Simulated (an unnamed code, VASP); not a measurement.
**One calculation of Ta3B2N, two programs**

The input INCAR:

```
SYSTEM = Ta3B2N
  PREC = Accurate
  ENCUT = 600
  EDIFF = 1E-6
  ISMEAR = 0
  SIGMA = 0.1
  LREAL = .False.
  LASPH = .True.
  NELM = 120
  ALGO = Normal
  ISIF = 2
  LWAVE = .False.
  LCHARG = .True.
  GGA = PE
  LELF = .True.
  LVHAR = .True.
  NBANDS = 31
  GGA_COMPAT = .False.
```

KPOINTS

```
Automatic mesh
0
Gamma
  12 12 12
  0 0 0
```

Contents of POSCAR:

```
Ta3B2N
1.0
    5.7353270454      0.0000000000      0.0000000000
   -2.8676635227      4.9669389204      0.0000000000
    0.0000000000      0.0000000000      3.1350445090
Ta B N
3 2 1
Direct
    0.5000000000      0.0000000000      0.5000000000
    0.0000000000      0.5000000000      0.5000000000
    0.5000000000      0.5000000000      0.5000000000
    0.6666666667      0.3333333333      0.0000000000
    0.3333333333      0.6666666667      0.0000000000
    0.0000000000      0.0000000000      0.0000000000
```

Input for the unnamed code:

```yaml
crystal:
  lattice:
    - [5.7353270454, 0.0, 0.0]
    - [-2.8676635227, 4.9669389204, 0.0]
    - [0.0, 0.0, 3.135044509]
  atoms:
    - { symbol: Ta, position: [0.5, 0.0, 0.5] }
    - { symbol: Ta, position: [0.0, 0.5, 0.5] }
    - { symbol: Ta, position: [0.5, 0.5, 0.5] }
    - { symbol: B, position: [0.6666666667, 0.3333333333, 0.0] }
    - { symbol: B, position: [0.3333333333, 0.6666666667, 0.0] }
    - { symbol: "N", position: [0.0, 0.0, 0.0] }
basis:
  ecutwfc: 420
kpoints:
  mp_grid: { grid: [12, 12, 12] }
hamiltonian:
  xc: pbe
scf:
  occupations: { method: gaussian, width: 0.1 }
  mixing: { algorithm: msr1, beta: 0.5 }
output:
  forces: true
  eigenvalues: true
  stress: true
```

Alike in both runs: task single point; functional PBE; k mesh 12 × 12 × 12; occupations gaussian, width 0.1 eV; no spin polarisation.

|  | VASP | unnamed code |
| --- | --- | --- |
| version | VASP 6.6.1 | unnamed code |
| potentials or method | VASP PAW PBE potentials, release 64 (Ta_pv, B, N) | scalar-relativistic, plane waves, PAW |
| plane-wave cutoff (eV) | 600 | 420 |
| valence electrons in the cell | 44 | 50 |

```tsv
	VASP	unnamed code	unnamed code less VASP
gap on the k mesh at the Fermi level (eV)	none	none	-
pressure (GPa)	0.2	0.0	-0.17
traceless stress, the component that is largest in VASP (GPa)	0.10	-0.01	-0.108
```

A gap of «none» marks a metal or a gap that the smearing closes. The functional is the same, so the differences come from potentials, cutoffs and numerics. VASP's potentials hold 44 valence electrons a cell and the unnamed code's 50, so a difference there can come from the potentials and not from the codes.

Spin-orbit coupling is off throughout.

How long it took:

|  | unnamed code | VASP |
| --- | --- | --- |
| wall time | 14 s | not given |
| run on | 1 thread | 1 core |
| processor | AMD EPYC 7R43 (Zen 3) | virtual AMD Turin |
| launch command | `dft run input.yaml --threads 1 --pin off --max-ram 2560MiB --backend cpu --events-out ev --progress --plain --runs-dir out` | `mpirun -np 1 vasp_std > vasp.out` |

Each time is that of a single run on a host shared with other jobs, which can slow it. A time includes anything else that the run computed. The unnamed code was a development build.
